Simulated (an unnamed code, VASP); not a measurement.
# Two plane-wave programs on Co

```
Co
1.0
     2.47056    0.00000    0.00000
    -1.23528    2.13957    0.00000
     0.00000    0.00000    8.08823
Co
4
Direct
  0.66667 0.33333 0.75000
  0.00000 0.00000 0.50000
  0.33333 0.66667 0.25000
  0.00000 0.00000 0.00000
```

Alike in both runs: task single point; functional PBE; dispersion D3(BJ); k mesh 12 × 12 × 4; occupations fermi-dirac, width 0.05 eV; collinear spin.

|  | VASP | unnamed code |
| --- | --- | --- |
| version | VASP 6.6.1 | unnamed code |
| potentials or method | VASP PAW PBE potentials, release 64 (Co) | unnamed-code PAW |
| plane-wave cutoff (eV) | 520 | 420 |
| valence electrons in the cell | 36 | 68 |

```csv
,VASP,unnamed code,unnamed code less VASP
gap on the k mesh at the Fermi level (eV),none,none,-
pressure (GPa),-2.8,-1.9,+0.91
"traceless stress, the component that is largest in VASP (GPa)",-2.55,-2.61,-0.062
net moment per atom (μB),1.64,1.65,+0.010
size of the moment on the site where the two differ most (μB),1.67,1.73,+0.066
```

Site moments also hang on the region over which each program counts them. A gap of «none» marks a metal or a gap that the smearing closes. VASP's potentials hold 36 valence electrons a cell and the unnamed code's 68, so a difference there can come from the potentials and not from the codes.

Time and hardware:

|  | VASP | unnamed code |
| --- | --- | --- |
| wall time | not given | 12 s |
| run on | 1 core | 2 threads |
| processor | Intel Xeon 6975P-C (Granite Rapids) | Arm Neoverse V1 |
| launch command | `mpirun -np 1 vasp_std > vasp.out` | `dft run input.yaml --threads 2 --pin off --max-ram 5120MiB --backend cpu --events-out ev --progress --plain --runs-dir out` |

Each time is that of a single run on a host shared with other jobs, which can slow it. A time includes anything else that the run computed. The unnamed code was a development build.
